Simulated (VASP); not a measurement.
# HfB2 (t.b) (P6/mmm) in VASP: single point with PBE

Aim: the single point of HfB2 (t.b) with PBE.

Program: VASP 6.6.1. These are calculated values, not measurements. Logs are shortened: lines on timing, memory, paths and dates and some standing lists are left out, and cuts for length are marked.

## 1. The cell of the first run

It takes space group P6/mmm (No. 191, hexagonal). Conventional cell: a = 3.130 Å, b = 3.130 Å, c = 3.460 Å, α = 90.00°, β = 90.00°, γ = 120.00°. Within 3.3 Å of Hf (site symmetry 6/mmm) lie 12 B at 2.50 Å and 6 Hf at 3.13 Å. B (site symmetry -6m2) has 3 B at 1.81 Å within 2.4 Å.

## 2. Single point, PBE

File INCAR:

```
PREC = Accurate ; ENCUT = 500
EDIFF = 1E-6 ; ISMEAR = 0
SIGMA = 0.1 ; LREAL = False
LASPH = True ; NELM = 120
ALGO = Normal ; ISIF = 2
LWAVE = False ; LCHARG = True
GGA = PE ; LELF = True
LVHAR = True ; NBANDS = 15
GGA_COMPAT = False
```

File KPOINTS:

```
Automatic mesh
0
Gamma
  6 6 6
```

File POSCAR:

```
HfB2
1.0
    3.1300000000      0.0000000000      0.0000000000
   -1.5650000000      2.7106595000      0.0000000000
    0.0000000000      0.0000000000      3.4600000000
Hf B
1 2
Direct
    0.0000000000      0.0000000000      0.0000000000
    0.3333333000      0.6666667000      0.5000000000
    0.6666667000      0.3333333000      0.5000000000
```

Potentials or basis: VASP PAW PBE potentials, release 64 (Hf_pv, B).

Command:

```sh
$ cat potpaw_PBE.64/Hf_pv/POTCAR potpaw_PBE.64/B/POTCAR > POTCAR
$ mpirun -np 1 vasp_std > vasp.out
```

OUTCAR:

```text
PREC = Accurate
   ENCUT = 500
   EDIFF = 1E-6
   ISMEAR = 0
   LREAL = False
   LASPH = True
   NELM = 120
   ISIF = 2
   GGA = PE

 ion  position               nearest neighbor table
   1  0.000  0.000  0.000-   2 2.50   3 2.50   2 2.50   3 2.50   2 2.50   2 2.50   3 2.50   3 2.50
                             3 2.50   3 2.50   2 2.50   2 2.50
   2  0.333  0.667  0.500-   3 1.81   3 1.81   3 1.81   1 2.50   1 2.50   1 2.50   1 2.50   1 2.50
                             1 2.50
   3  0.667  0.333  0.500-   2 1.81   2 1.81   2 1.81   1 2.50   1 2.50   1 2.50   1 2.50   1 2.50
                             1 2.50

  LATTYP: Found a hexagonal cell.
 ALAT       =     3.1300000000
 C/A-ratio  =     1.1054313099

  Lattice vectors:

 A1 = (   3.1300000000,   0.0000000000,   0.0000000000)
 A2 = (  -1.5650000000,   2.7106595000,   0.0000000000)
 A3 = (   0.0000000000,   0.0000000000,   3.4600000000)

Analysis of symmetry for initial positions (statically):
=====================================================================
 Subroutine PRICEL returns:
 Original cell was already a primitive cell.

 Routine SETGRP: Setting up the symmetry group for a
 hexagonal supercell.

 Subroutine GETGRP returns: Found 24 space group operations
 (whereof 24 operations were pure point group operations)
 out of a pool of 24 trial point group operations.

The static configuration has the point symmetry D_6h.

Analysis of symmetry for dynamics (positions and initial velocities):
=====================================================================
 Subroutine PRICEL returns:
 Original cell was already a primitive cell.

 Routine SETGRP: Setting up the symmetry group for a
 hexagonal supercell.

 Subroutine GETGRP returns: Found 24 space group operations
 (whereof 24 operations were pure point group operations)
 out of a pool of 24 trial point group operations.

The dynamic configuration has the point symmetry D_6h.

 Subroutine INISYM returns: Found 24 space group operations
 (whereof 24 operations are pure point group operations),
 and found     1 'primitive' translations

----------------------------------------------------------------------------------------

                                     Primitive cell

  volume of cell :      29.3559

  direct lattice vectors                    reciprocal lattice vectors
     3.130000000  0.000000000  0.000000000     0.319488818  0.184456956  0.000000000
    -1.565000000  2.710659500  0.000000000     0.000000000  0.368913912  0.000000000
     0.000000000  0.000000000  3.460000000     0.000000000  0.000000000  0.289017341

  length of vectors
     3.130000000  3.129999988  3.460000000     0.368913910  0.368913912  0.289017341

  position of ions in fractional coordinates (direct lattice)
     0.000000000  0.000000000  0.000000000
     0.333333300  0.666666700  0.500000000
     0.666666700  0.333333300  0.500000000

  ion indices of the primitive-cell ions
   primitive index   ion index
                 1           1
                 2           2
                 3           3

----------------------------------------------------------------------------------------

 KPOINTS: Automatic mesh

Automatic generation of k-mesh.
 Grid dimensions read from file:
 generate k-points for:    6    6    6

 Generating k-lattice:

  Cartesian coordinates                     Fractional coordinates (reciprocal lattice)
     0.053248136  0.030742826  0.000000000     0.166666667  0.000000000  0.000000000
     0.000000000  0.061485652  0.000000000     0.000000000  0.166666667  0.000000000
     0.000000000  0.000000000  0.048169557     0.000000000  0.000000000  0.166666667

  Length of vectors
     0.061485652  0.061485652  0.048169557

  Shift w.r.t. Gamma in fractional coordinates (k-lattice)
     0.000000000  0.000000000  0.000000000

 Subroutine IBZKPT returns following result:
 ===========================================

 Found     28 irreducible k-points:

 Following reciprocal coordinates:
            Coordinates               Weight
  0.000000  0.000000  0.000000      1.000000
  0.166667  0.000000  0.000000      6.000000
  0.333333 -0.000000  0.000000      6.000000
  0.500000 -0.000000  0.000000      3.000000
  0.166667  0.166667  0.000000      6.000000
  0.333333  0.166667  0.000000     12.000000
[... 16 lines left out ...]
  0.166667  0.000000  0.500000      6.000000
  0.333333 -0.000000  0.500000      6.000000
 [... further k-points ...]
   k-points           NKPTS =     28   k-points in BZ     NKDIM =     28   number of bands    NBANDS=     15
   number of dos      NEDOS =    301   number of ions     NIONS =      3
   total plane-waves  NPLWV =  16128
   dimension x,y,z NGX =    24 NGY =   24 NGZ =   28
   dimension x,y,z NGXF=    48 NGYF=   48 NGZF=   56
   ions per type =               1   2
   NGX,Y,Z   is equivalent  to a cutoff of  12.75, 12.75, 13.45 a.u.
   NGXF,Y,Z  is equivalent  to a cutoff of  25.49, 25.49, 26.91 a.u.
 SYSTEM =  unknown system
   PREC   = accura    normal or accurate (medium, high low for compatibility)
   ISTART =      0    job   : 0-new  1-cont  2-samecut
   ICHARG =      2    charge: 1-file 2-atom 10-const
   ISPIN  =      1    spin polarized calculation?
   LNONCOLLINEAR =      F non collinear calculations
   LSORBIT =      F    spin-orbit coupling
   LASPH  =      T    aspherical Exc in radial PAW
   ENCUT  =  500.0 eV  36.75 Ry    6.06 a.u.   5.71  5.71  6.31*2*pi/ulx,y,z
   NELM   =    120;   NELMIN=  2; NELMDL= -5     # of ELM steps
   EDIFF  = 0.1E-05   stopping-criterion for ELM
   LREAL  =      F    real-space projection
   EDIFFG = 0.1E-04   stopping-criterion for IOM
   NSW    =      0    number of steps for IOM
   IBRION =     -1    ionic relax: 0-MD 1-quasi-New 2-CG
   NFREE  =      0    steps in history (QN), initial steepest desc. (CG)
   ISIF   =      2    stress and relaxation
   ISYM   =      2    0-nonsym 1-usesym 2-fastsym
   POTIM  = 0.5000    time-step for ionic-motion
   TEBEG  =    0.0;   TEEND  =   0.0 temperature during run
   PSTRESS=    0.0 pullay stress
   NELECT =      16.0000    total number of electrons
   NUPDOWN=      -1.0000    fix difference up-down
   EMIN   =  10.00;   EMAX   =-10.00  energy-range for DOS
   EFERMI =   0.00;   METHOD = LEGACY
   ISMEAR =     0;   SIGMA  =   0.10  broadening in eV -4-tet -1-fermi 0-gaus
   EFERMI_NEDOS =   21; number of points for ismear=-14 and -15
   IALGO  =     38    algorithm
   IMIX   =      4    mixing-type and parameters
     AMIX     =   0.40;   BMIX     =  1.00
     AMIX_MAG =   1.60;   BMIX_MAG =  1.00
  volume/ion in A,a.u.               =       9.79        66.03
  Fermi-wavevector in a.u.,A,eV,Ry     =   1.337262  2.527058 24.330869  1.788268
  Thomas-Fermi vector in A             =   2.465824
   LORBIT       =      0    0 simple, 1 ext, 2 COOP (PROOUT), +10 PAW based schemes
   GGA     = PE    functional components
   LHFCALC =     F    Hartree Fock is set to
   AEXX    =    0.0000 exact exchange contribution
   IVDW    =     0    specifies the selected vdW correction
   LEPSILON=     F    determine dielectric tensor
   LRPA    =     F    only Hartree local field effects (RPA)
 non-spin polarized calculation
 Gauss-broadening in eV      SIGMA  =   0.10
  energy-cutoff  :      500.00
  volume of cell :       29.36
 maximum number of plane-waves:       760
 NGX is ok and might be reduce to    24
   NGX = 11   NGY = 11   NGZ = 13

 number of electron      15.9999999 magnetization

 Free energy of the ion-electron system (eV)
  ---------------------------------------------------
  ext. energy  EPLUGINS =         0.00000000
  ---------------------------------------------------
  free energy    TOTEN  =       -26.33918522 eV

  energy without entropy =      -26.33434575  energy(sigma->0) =      -26.33676549

 E-fermi :   7.3670     XC(G=0): -12.6546

 val. band max:        7.2714523600   @ k =   0.1667   0.1667   0.1667
 cond. band min:       7.4082734654   @ k =   0.1667   0.1667   0.1667
 fundamental gap:      0.1368211054
 Fermi energy:         7.3669889098

 k-point     1 :       0.0000    0.0000    0.0000
  band No.  band energies     occupation
      1     -22.8334      2.00000
      2     -22.2984      2.00000
      3     -22.2984      2.00000
      4      -6.0618      2.00000
      5       4.7509      2.00000
      6       4.8241      2.00000
      7       4.8241      2.00000
      8       5.0055      2.00000
      9      11.8516      0.00000
     10      11.8516      0.00000
     11      12.5268      0.00000
     12      12.5268      0.00000
     13      12.7811      0.00000
     14      12.7811      0.00000
     15      12.8102      0.00000

 k-point     2 :       0.1667    0.0000    0.0000
  band No.  band energies     occupation
      1     -22.7992      2.00000
      2     -22.5064      2.00000
      3     -22.3448      2.00000
      4      -5.4711      2.00000
      5       3.3834      2.00000
      6       4.5474      2.00000
      7       4.7673      2.00000
      8       5.2597      2.00000
      9      10.2598      0.00000
     10      11.4699      0.00000
     11      11.5067      0.00000
     12      12.1795      0.00000
     13      13.8170      0.00000
     14      14.7962      0.00000
     15      14.9843      0.00000

 k-point     3 :       0.3333   -0.0000    0.0000
  band No.  band energies     occupation
      1     -22.8997      2.00000
      2     -22.7299      2.00000
      3     -22.4361      2.00000
      4      -3.9140      2.00000
      5       0.8557      2.00000
      6       3.8718      2.00000
      7       4.4857      2.00000
      8       5.3099      2.00000
      9      10.6510      0.00000
     10      10.7078      0.00000
     11      10.8194      0.00000
     12      12.4368      0.00000
     13      13.9397      0.00000
     14      16.8965      0.00000
     15      18.2726      0.00000

 k-point     4 :       0.5000   -0.0000    0.0000
  band No.  band energies     occupation
      1     -23.0863      2.00000
      2     -22.6949      2.00000
      3     -22.4811      2.00000
      4      -2.0808      2.00000
      5      -1.3073      2.00000
      6       3.6091      2.00000
      7       4.3010      2.00000
      8       4.8667      2.00000
      9       9.9040      0.00000
     10      10.5352      0.00000
     11      13.4429      0.00000
     12      13.5699      0.00000
     13      14.1768      0.00000
     14      15.2288      0.00000
     15      19.0485      0.00000
[... 307 lines left out ...]
 k-point    22 :       0.0000    0.0000    0.5000
  band No.  band energies     occupation
      1     -23.1268      2.00000
      2     -22.2763      2.00000
      3     -22.2763      2.00000
      4      -3.5968      2.00000
      5      -0.6396      2.00000
      6       6.5461      2.00000
      7       6.5461      2.00000
      8       8.0558      0.00000
      9       8.0558      0.00000
     10       8.7951      0.00000
     11       8.7951      0.00000
     12      10.0762      0.00000
     13      12.8573      0.00000
     14      15.1831      0.00000
     15      19.0229      0.00000

 k-point    23 :       0.1667    0.0000    0.5000
  band No.  band energies     occupation
      1     -23.0818      2.00000
      2     -22.4767      2.00000
      3     -22.3204      2.00000
      4      -3.4574      2.00000
      5       0.2146      2.00000
      6       4.0598      2.00000
      7       4.7304      2.00000
      8       7.0290      2.00000
      9       9.6473      0.00000
     10       9.8004      0.00000
     11      10.5403      0.00000
     12      10.5950      0.00000
     13      15.2271      0.00000
     14      16.1957      0.00000
     15      18.7887      0.00000

 k-point    24 :       0.3333   -0.0000    0.5000
  band No.  band energies     occupation
      1     -22.9902      2.00000
      2     -22.8572      2.00000
      3     -22.4073      2.00000
      4      -3.0324      2.00000
      5       1.4292      2.00000
      6       2.1182      2.00000
      7       3.2428      2.00000
      8       5.3360      2.00000
      9      11.1282      0.00000
     10      11.6108      0.00000
     11      11.9782      0.00000
     12      13.7732      0.00000
     13      16.1331      0.00000
     14      16.8023      0.00000
     15      19.0307      0.00000

 [... further k-points ...]

------------------------ aborting loop because EDIFF is reached ----------------------------------------

  FORCE on cell =-STRESS in cart. coord.  units (eV):
  Direction    XX          YY          ZZ          XY          YZ          ZX
  --------------------------------------------------------------------------------------
  -------------------------------------------------------------------------------------
  Total        0.8989060      0.8989060      0.6057266      0.0000000     -0.0000000      0.0000000
  in kB       49.0602183     49.0602178     33.0591585      0.0000000     -0.0000000      0.0000000
  external PRESSURE =      43.7265316 kB  Pullay stress =       0.0000000 kB

 VOLUME and BASIS-vectors are now :
 -----------------------------------------------------------------------------
  energy-cutoff  :      500.00
  volume of cell :       29.36
      direct lattice vectors                 reciprocal lattice vectors
     3.130000000  0.000000000  0.000000000     0.319488818  0.184456956  0.000000000
    -1.565000000  2.710659500  0.000000000     0.000000000  0.368913912  0.000000000
     0.000000000  0.000000000  3.460000000     0.000000000  0.000000000  0.289017341

 POSITION                                       TOTAL-FORCE (eV/Angst)
 -----------------------------------------------------------------------------------
      0.00000      0.00000      0.00000         0.000000      0.000000      0.000000
     -0.00000      1.80711      1.73000         0.000000     -0.000000     -0.000000
      1.56500      0.90355      1.73000        -0.000000      0.000000      0.000000
 -----------------------------------------------------------------------------------
    total drift:                                0.000000      0.000000     -0.000000

  FREE ENERGIE OF THE ION-ELECTRON SYSTEM (eV)
  ---------------------------------------------------
  free  energy   TOTEN  =       -26.3391852239 eV

  energy  without entropy=      -26.3343457532  energy(sigma->0) =      -26.33676549
```

It took 20 s on 1 thread of Intel Xeon 8259CL, shared host; peak memory 0.15 GiB.

What came out:

| Property | Result |
| --- | --- |
| Free energy | -26.3392 eV |
| Pressure | 4.4 GPa |
| Band gap on the k mesh | zero (band 8 reaches 8.54 eV, above the bottom of band 9 at 7.41 eV) |

Caveat: the k points lie up to 0.39 Å⁻¹ apart; spin-orbit coupling is left out, which moves the levels of the heavy elements.
